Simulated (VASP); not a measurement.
Write the native input for VASP 6.6.1 that does the following.

| Quantity | Value |
| --- | --- |
| Task | single point |
| Functional | HSE06 |
| Potentials or basis | VASP PAW PBE potentials, release 64 (B, P) |
| Cutoff | 420 eV |
| k mesh | 6 × 6 × 6 |
| Occupations | fermi-dirac, width 0.05 eV |
| Spin | no spin polarisation |
| Dipole correction | no |
| Grid for exact exchange (PRECFOCK) | Normal |
| Further INCAR settings | ALGO = Normal; EDIFF = 1e-06; NBANDS = 11 |
| Share of exact exchange | 0.25 |
| Screening parameter | 0.2079 1/Å |

BP:

```
CELL_PARAMETERS angstrom
3.20885 0.00000 0.00000
1.60443 2.77895 0.00000
1.60443 0.92632 2.62002
ATOMIC_POSITIONS crystal
B 0.00000 0.00000 0.00000
P 0.25000 0.25000 0.25000
```

One way to write it, as run:

POSCAR

```
BP
1.0
    3.2088510000      0.0000000000      0.0000000000
    1.6044255000      2.7789464830      0.0000000000
    1.6044255000      0.9263154943      2.6200158702
B P
1 1
Direct
    0.0000000000      0.0000000000      0.0000000000
    0.2500000000      0.2500000000      0.2500000000
```

INCAR.step1

```
ALGO = Normal
EDIFF = 1E-5
ENCUT = 420
GGA = PE
GGA_COMPAT = False
ISIF = 2
ISMEAR = -1
LASPH = True
LREAL = False
LWAVE = True
NBANDS = 11
NELM = 120
PREC = Accurate
SIGMA = 0.05
```

INCAR.step2

```
ALGO = Normal
EDIFF = 1E-6
ENCUT = 420
GGA = PE
GGA_COMPAT = False
HFSCREEN = 0.2079
ISIF = 2
ISMEAR = -1
ISTART = 1
LASPH = True
LCHARG = True
LELF = True
LHFCALC = True
LREAL = False
LVHAR = True
LWAVE = False
NBANDS = 11
NELM = 120
PREC = Accurate
PRECFOCK = Normal
SIGMA = 0.05
```

KPOINTS

```
k-points
0
Gamma
  6 6 6
```

Potentials or basis: VASP PAW PBE potentials, release 64 (B, P).

Command:

```console
$ cat potpaw_PBE.64/B/POTCAR potpaw_PBE.64/P/POTCAR > POTCAR
$ cp INCAR.step1 INCAR
$ mpirun -np 1 vasp_std > vasp.out
$ cp INCAR.step2 INCAR
$ mpirun -np 1 vasp_std > vasp.out
```

Results of the run:

```
Pressure               : -2.0 GPa
Band gap on the k mesh : 2.06 eV (least direct gap 4.34 eV)
```

Caveat: the PAW data sets were made with another functional, which shifts forces and pressure a little.

It took 7.2 min on 1 thread of Intel(R) Xeon(R) Processor (Emerald Rapids), with other jobs on the host, peak memory 0.24 GiB.
